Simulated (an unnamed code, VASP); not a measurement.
WSe2: VASP beside the unnamed code

Contents of INCAR:

```
PREC = Accurate
ENCUT = 520
EDIFF = 1E-6
ISMEAR = 0
SIGMA = 0.05
LREAL = False
LASPH = True
NELM = 100
ALGO = Normal
ISIF = 2
LWAVE = False
LCHARG = True
GGA = PS
LELF = True
LVHAR = True
NBANDS = 35
```

Contents of KPOINTS:

```
Automatic mesh
0
Gamma
  9 9 2
```

File POSCAR:

```
WSe2
1.0
   -3.2711504052      0.0000000000      0.0000000000
   -1.6355752026     -2.8328993505      0.0000000000
   -1.2266814019     -0.7082248376     13.2206689562
W Se
2 4
Direct
    0.1925083333      0.1925083333      0.5633000000
    0.6508416667      0.6508416667      0.0633000000
    0.0991617881      0.0991617881      0.9366861811
    0.5574951214      0.5574951214      0.4366861811
    0.2858548786      0.2858548786      0.1899138189
    0.4941882119      0.4941882119      0.6899138189
```

Input for the unnamed code:

```yaml
crystal:
  lattice:
    - [-3.2711504052, 0.0, 0.0]
    - [-1.6355752026, -2.8328993505, 0.0]
    - [-1.2266814019, -0.7082248376, 13.2206689562]
  atoms:
    - { symbol: W, position: [0.1925083333, 0.1925083333, 0.5633] }
    - { symbol: W, position: [0.6508416667, 0.6508416667, 0.0633] }
    - { symbol: Se, position: [0.0991617881, 0.0991617881, 0.9366861811] }
    - { symbol: Se, position: [0.5574951214, 0.5574951214, 0.4366861811] }
    - { symbol: Se, position: [0.2858548786, 0.2858548786, 0.1899138189] }
    - { symbol: Se, position: [0.4941882119, 0.4941882119, 0.6899138189] }
basis:
  ecutwfc: 420
kpoints:
  mp_grid: { grid: [9, 9, 2] }
hamiltonian:
  xc: pbesol
scf:
  occupations: { method: gaussian, width: 0.05 }
output:
  forces: true
  stress: true
  eigenvalues: true
```

Alike in both runs: task single point; functional PBEsol; k mesh 9 × 9 × 2; occupations gaussian, width 0.05 eV; no spin polarisation.

|  | VASP | unnamed code |
| --- | --- | --- |
| version | VASP 6.6.1 | unnamed code |
| potentials or method | VASP PAW PBE potentials, release 64 (W_sv, Se) | scalar-relativistic, plane waves, PAW |
| plane-wave cutoff (eV) | 520 | 420 |
| valence electrons in the cell | 52 | 92 |

|  | VASP | unnamed code | unnamed code less VASP |
| --- | --- | --- | --- |
| gap on the k mesh at the Fermi level (eV) | none | none | - |
| pressure (GPa) | 3.1 | 2.7 | -0.42 |
| traceless stress, the component that is largest in VASP (GPa) | -4.66 | -4.64 | +0.020 |
| rms of the force components (eV/Å) | 0.853 | 0.840 | -0.0133 |

VASP's potentials were made for PBE, not for PBEsol. Atom by atom the forces differ by 0.029 eV/Å (rms over components). A gap of «none» marks a metal or a gap that the smearing closes. VASP's potentials hold 52 valence electrons a cell and the unnamed code's 92, so a difference there can come from the potentials and not from the codes.

Spin-orbit coupling is off throughout.

Cost of the runs:

|  | VASP | unnamed code |
| --- | --- | --- |
| wall time | not given | 13 s |
| run on | 1 core | 2 threads |
| processor | AMD EPYC 9R45 (Zen 5) | AMD EPYC 7R43 (Zen 3) |
| launch command | `mpirun -np 1 vasp_std > vasp.out` | `dft run input.yaml --threads 2 --pin off --max-ram 5120MiB --backend cpu --events-out ev --progress --plain --runs-dir out` |

Each time is that of a single run on a host shared with other jobs, which can slow it. A time includes anything else that the run computed. The unnamed code was a development build. These times show the scale of the cost.
